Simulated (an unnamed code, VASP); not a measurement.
## CdO in VASP and in the unnamed code

File INCAR:

```
SYSTEM = CdO
ALGO = Normal
EDIFF = 1E-6
ENCUT = 700
GGA = PE
GGA_COMPAT = .False.
ISIF = 2
ISMEAR = 0
LASPH = .True.
LCHARG = .False.
LREAL = .False.
LWAVE = .False.
NBANDS = 20
NELM = 120
PREC = Accurate
SIGMA = 0.1
```

The input KPOINTS:

```
k-points
0
Gamma
  6 6 6
  0 0 0
```

POSCAR

```
CdO
1.0
    0.0000000000      2.3609930000      2.3609930000
    2.3609930000      0.0000000000      2.3609930000
    2.3609930000      2.3609930000      0.0000000000
Cd O
1 1
Direct
    0.0000000000      0.0000000000      0.0000000000
    0.5000000000      0.5000000000      0.5000000000
```

Input for the unnamed code:

```yaml
crystal:
  lattice:
    - [0.0, 2.360993, 2.360993]
    - [2.360993, 0.0, 2.360993]
    - [2.360993, 2.360993, 0.0]
  atoms:
    - { symbol: Cd, position: [0.0, 0.0, 0.0] }
    - { symbol: O, position: [0.5, 0.5, 0.5] }
basis:
  ecutwfc: 420
kpoints:
  mp_grid: { grid: [6, 6, 6] }
hamiltonian:
  xc: pbe
scf:
  occupations: { method: gaussian, width: 0.1 }
output:
  forces: true
  stress: true
  eigenvalues: true
```

Alike in both runs: task single point; functional PBE; k mesh 6 × 6 × 6; occupations gaussian, width 0.1 eV; no spin polarisation.

```csv
,VASP,unnamed code
version,VASP 6.6.1,unnamed code
potentials or method,"VASP PAW PBE potentials, release 64 (Cd_sv_GW, O)","scalar-relativistic, plane waves, PAW"
plane-wave cutoff (eV),700,420
valence electrons in the cell,26,26
```

|  | VASP | unnamed code | unnamed code less VASP |
| --- | --- | --- | --- |
| gap on the k mesh at the Fermi level (eV) | none | none | - |
| pressure (GPa) | 3.8 | 3.9 | +0.20 |

A gap of «none» marks a metal or a gap that the smearing closes. The functional is the same, so the differences come from potentials, cutoffs and numerics.

The k mesh is coarse, so the values compare programs but aren't converged.

Run times:

|  | VASP | unnamed code |
| --- | --- | --- |
| wall time | not given | 0.71 s |
| run on | 1 core | 1 thread |
| processor | Intel Xeon Platinum 8259CL (Skylake/Cascade Lake) | Arm Neoverse V1 |
| launch command | `mpirun -np 1 vasp_std > vasp.out` | `dft run input.yaml --threads 1 --pin off --max-ram 2560MiB --backend cpu --events-out ev --progress --plain --runs-dir out` |

Each time is that of a single run on a host shared with other jobs, which can slow it. A time includes anything else that the run computed. The unnamed code was a development build. These times show the scale of the cost.
